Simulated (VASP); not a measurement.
Input of a VASP 6.6.1 run:

INCAR

```
SYSTEM = SnO2
PREC     = Accurate       ! precision mode
ENCUT    = 520            ! plane-wave cutoff, eV
EDIFF    = 1E-7           ! SCF threshold, eV
ISMEAR   = 0              ! smearing method
SIGMA    = 0.01           ! smearing width, eV
LREAL    = .False.        ! projectors in reciprocal space
LASPH    = .True.         ! aspherical terms in the spheres
NELM     = 80             ! most SCF steps
ALGO     = Normal         ! electronic algorithm
ISIF     = 2              ! what is computed and relaxed
LWAVE    = .False.        ! write WAVECAR
LCHARG   = .False.        ! write CHGCAR
LDIPOL   = .True.       
IDIPOL   = 3            
DIPOL    = 0.5 0.5 0.315
GGA      = CA             ! functional
NBANDS   = 20             ! bands
```

The input KPOINTS:

```
regular mesh
0
Gamma
  12 12 1
  0 0 0
```

Contents of POSCAR:

```
SnO2
1.0
    3.1889329045      0.0000000000      0.0000000000
   -1.5944664522      2.7616969063      0.0000000000
    0.0000000000      0.0000000000     28.5336526072
Sn O
1 2
Direct
    0.0000000000      0.0000000000      0.3154170314
    0.3333333333      0.6666666667      0.3501534818
    0.6666666667      0.3333333333      0.2806805809
```

Potentials or basis: VASP PAW LDA potentials, release 64 (Sn_d, O).

Command:

```sh
$ cat potpaw_LDA.64/Sn_d/POTCAR potpaw_LDA.64/O/POTCAR > POTCAR
$ mpirun -np 1 vasp_std > vasp.out
```

(1) Predict the band gap on the k mesh.

(2) What does it give for the largest force?

Results:

(1) 2.75 eV, indirect (least direct gap 3.43 eV).

(2) 0.071 eV/Å.

Caveat: spin-orbit coupling is left out, which moves the levels of the heavy elements.

Run time: the LDA single point behind this (3 atoms in its input) needed 59 s of wall time on one MPI rank of Intel Xeon 6975P-C (Granite Rapids). The host was shared, so the time is rough.
